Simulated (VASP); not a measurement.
**LiIn4: single point with PBE**

The system is LiIn4.

```
Li In
1.0
     2.94932   -1.70360    0.03112
     2.94932    1.70360    0.03112
    -2.06466    0.00000   12.46563
Li In
1 4
Direct
  0.00000 0.00000 0.00000
  0.79710 0.79710 0.39350
  0.20290 0.20290 0.60650
  0.60623 0.60623 0.81828
  0.39377 0.39377 0.18172
```

- Program: VASP 6.6.1
- Task: single point
- Functional: PBE
- Potentials or basis: VASP PAW PBE potentials, release 64 (Li_sv, In_d)
- Cutoff: 520 eV
- k mesh: 12 × 12 × 4
- Occupations: gaussian, width 0.1 eV
- Spin: no spin polarisation

| Item | Value |
| --- | --- |
| Largest force | 0.003 eV/Å |
| Band gap on the k mesh | zero (an odd number of electrons rules out a gap without spin polarisation) |

Forces in eV/Å, atoms in the order of the input:
```
Li   0.000  0.000  0.000
In   0.002  0.000  0.002
In  -0.002  0.000 -0.002
In   0.003  0.000  0.002
In  -0.003  0.000 -0.002
```

Levels at points of the mesh, in eV from the Fermi level:
| k point | band 23 | band 24 | band 25 | band 26 | band 27 | band 28 | band 29 | band 30 | band 31 | band 32 |
| --- | --- | --- | --- | --- | --- | --- | --- | --- | --- | --- |
| (0.00, 0.00, 0.00) | -8.36 | -7.26 | -5.18 | -3.25 | 0.39 | 1.68 | 7.56 | 7.86 | 7.89 | 8.06 |
| (0.50, 0.00, 0.00) | -4.54 | -3.91 | -3.23 | -2.87 | -2.16 | -0.77 | -0.55 | 0.70 | 2.38 | 3.69 |
| (0.50, 0.50, 0.00) | -4.46 | -4.06 | -3.30 | -2.39 | -2.15 | -1.46 | -0.53 | 1.78 | 2.03 | 3.14 |
| (0.00, 0.00, 0.50) | -8.47 | -7.00 | -5.63 | -2.33 | -1.13 | 3.78 | 4.76 | 7.85 | 7.88 | 8.26 |
| (0.50, 0.00, 0.50) | -4.47 | -4.07 | -3.31 | -2.40 | -2.14 | -1.48 | -0.54 | 1.82 | 2.03 | 3.11 |
| (0.50, 0.50, 0.50) | -4.55 | -3.90 | -3.23 | -2.85 | -2.16 | -0.78 | -0.56 | 0.73 | 2.39 | 3.66 |

Wall time 51 min on 1 thread of Intel Xeon 8259CL, on a shared host, peak memory 0.62 GiB.

Caveat: spin-orbit coupling is left out, which moves the levels of the heavy elements.
